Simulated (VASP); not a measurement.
The system is Mg2Se.

```
Mg Se
1.0
     4.54889    0.00000    0.00000
     0.00000    4.54889    0.00000
     0.00000    0.00000    6.54866
Mg Se
4 2
Direct
  0.00000 0.50000 0.20300
  0.00000 0.50000 0.70300
  0.50000 0.00000 0.29700
  0.50000 0.00000 0.79700
  0.00000 0.00000 0.00000
  0.50000 0.50000 0.50000
```

```yaml
Program: VASP 6.6.1
Task: relaxation of cell and atoms
Functional: PBE
Potentials_or_basis: VASP PAW PBE potentials, release 64 (Mg, Se)
Cutoff: 600 eV
k_mesh: 4 × 4 × 4
Occupations: gaussian, width 0.1 eV
Spin: no spin polarisation
```

At the start: pressure 5.9 GPa; volume 22.58 Å³/atom.

Problem. How do energy, volume and symmetry change on relaxing?

Solution. Over 13 steps the energy falls by 98.4 meV/atom and the volume is 24.99 Å³/atom (+10.6 %); space group P4_2/nmc (No. 137, to 0.1 Å) before and after.

The path:
```csv
step,energy change (eV),largest force (eV/Å),pressure (GPa),volume (Å³)
1,0.0000,0.2662,5.89,135.51
2,-0.3260,0.1231,0.54,152.46
3,-0.3307,0.1040,-0.11,155.27
4,-0.3307,0.1066,-0.02,154.86
5,-0.3354,0.1046,-0.02,154.78
6,-0.3482,0.0979,-0.01,154.53
7,-0.3716,0.0855,0.02,153.96
8,-0.4470,0.0630,0.22,152.49
9,-0.5874,0.0178,0.44,148.34
10,-0.5882,0.0087,0.37,148.99
11,-0.5889,0.0139,0.41,148.65
12,-0.5247,0.0448,-1.70,158.27
13,-0.5904,0.0197,0.07,149.92
```

Final structure:
```
Mg Se
1.0
     4.33177    0.00000    0.00000
     0.00000    4.33177    0.00000
     0.00000    0.00000    7.98962
Mg Se
4 2
Direct
  0.00000 0.50000 0.23839
  0.00000 0.50000 0.73839
  0.50000 0.00000 0.26161
  0.50000 0.00000 0.76161
  0.00000 0.00000 0.00000
  0.50000 0.50000 0.50000
```

Caveat: a cell axis changed by over 15 % at a fixed basis, so the end point is rough.

Timing: the PBE cell relaxation behind this (6 atoms in its input) took 4.5 min of wall time on one MPI rank of Intel Xeon Platinum 8488C (Sapphire Rapids). Command: `mpirun -np 1 vasp_std > vasp.out`. The host was shared, so the time is rough.
